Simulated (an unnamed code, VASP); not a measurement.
**CdSe: VASP beside the unnamed code**

```
CELL_PARAMETERS angstrom
4.09818 0.00000 0.00000
-2.04909 3.54913 0.00000
0.00000 0.00000 6.78933
ATOMIC_POSITIONS crystal
Cd 0.00000 0.00000 0.00000
Cd 0.00000 0.00000 0.50000
Se 0.33333 0.66667 0.25000
Se 0.66667 0.33333 0.75000
```

Alike in both runs: task single point; functional r2SCAN; k mesh 6 × 6 × 4; occupations fermi-dirac, width 0.02 eV; no spin polarisation.

```csv
,VASP,unnamed code
version,VASP 6.6.1,unnamed code
potentials or method,"VASP PAW PBE potentials, release 64 (Cd, Se)","plane waves, PAW"
plane-wave cutoff (eV),520,500
valence electrons in the cell,36,72
```

|  | VASP | unnamed code | unnamed code less VASP |
| --- | --- | --- | --- |
| pressure (GPa) | -3.2 | -3.5 | -0.28 |
| traceless stress, the component that is largest in VASP (GPa) | -0.19 | -0.19 | +0.007 |

VASP's potentials were made for PBE, not for r2SCAN. VASP's potentials hold 36 valence electrons a cell and the unnamed code's 72, so a difference there can come from the potentials and not from the codes.

Cost of the runs:

- unnamed code: 5 s of wall time on 2 threads of an Arm Neoverse V2, started by `dft run input.yaml --threads 2 --pin off --max-ram 2764MiB --backend cpu --events-out ev --progress --plain --runs-dir out`.

Each run was timed once on a shared host, so it is rough. A run may also have computed things that aren't shown. The unnamed code was a development build. These times show the scale of the cost.
